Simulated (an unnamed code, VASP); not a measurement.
## PtSe2 in VASP and in the unnamed code

INCAR

```
SYSTEM = PtSe2
  ALGO = Normal
  EDIFF = 1E-6
  EDIFFG = -0.008
  ENCUT = 520
  GGA = PE
  IBRION = 2
  ISIF = 2
  ISMEAR = 0
  LASPH = .TRUE.
  LCHARG = .FALSE.
  LREAL = .FALSE.
  LWAVE = .FALSE.
  NELM = 100
  NSW = 60
  PREC = Accurate
  SIGMA = 0.02
```

File KPOINTS:

```
k-points
0
G
  12 12 4
  0 0 0
```

Contents of POSCAR:

```
PtSe2
1.0
    3.6390127012      0.0000000000      0.0000000000
   -1.8195063506      3.1514774439      0.0000000000
    0.0000000000      0.0000000000      6.3062926276
Pt Se
1 2
Direct
    0.0000000000      0.0000000000      0.0000000000
    0.6666666667      0.3333333333      0.7884682947
    0.3333333333      0.6666666667      0.2115317053
```

Input for the unnamed code:

```yaml
crystal:
  lattice:
    - [3.6390127012, 0.0, 0.0]
    - [-1.8195063506, 3.1514774439, 0.0]
    - [0.0, 0.0, 6.3062926276]
  atoms:
    - { symbol: Pt, position: [0.0, 0.0, 0.0] }
    - { symbol: Se, position: [0.6666666667, 0.3333333333, 0.7884682947] }
    - { symbol: Se, position: [0.3333333333, 0.6666666667, 0.2115317053] }
basis:
  ecutwfc: 420
kpoints:
  mp_grid: { grid: [12, 12, 4] }
hamiltonian:
  xc: pbe
scf:
  occupations: { method: gaussian, width: 0.02 }
output:
  forces: true
  stress: true
  eigenvalues: true
relax:
  adjacent_minimum: "off"
  f_tol: 0.008
  max_steps: 40
```

Change from the starting cell: equal strain along all axes, cell held, atoms relaxed: -3.0 %.

Alike in both runs: task relaxation of the atoms; functional PBE; k mesh 12 × 12 × 4; occupations gaussian, width 0.02 eV; no spin polarisation.

|  | VASP | unnamed code |
| --- | --- | --- |
| version | VASP 6.6.1 | unnamed code |
| potentials or method | VASP PAW PBE potentials, release 64 (Pt, Se) | scalar-relativistic, plane waves, PAW |
| plane-wave cutoff (eV) | 520 | 420 |
| valence electrons in the cell | 22 | 50 |

VASP gave:

| Quantity | Value |
| --- | --- |
| gap on the k mesh at the Fermi level, each at its own relaxed structure (eV) | 0.90 |

What did the unnamed code give for the same quantities?

gap on the k mesh at the Fermi level, each at its own relaxed structure (eV): 0.92.

VASP's potentials hold 22 valence electrons a cell and the unnamed code's 50, so a difference there can come from the potentials and not from the codes. The unnamed code's warnings: stress scf threshold loose.

Neither program's run includes spin-orbit coupling.

Cost of the runs:

- unnamed code: 22 s of wall time on 1 thread of an Intel Xeon at 2.7 GHz, started by `dft run input.yaml --threads 1 --pin off --max-ram 2560MiB --backend cpu --events-out ev --progress --plain --runs-dir out`.

Each time is that of a single run on a host shared with other jobs, which can slow it. The unnamed code's time covers its whole relaxation, of 4 steps. The unnamed code was a development build. These times show the scale of the cost.
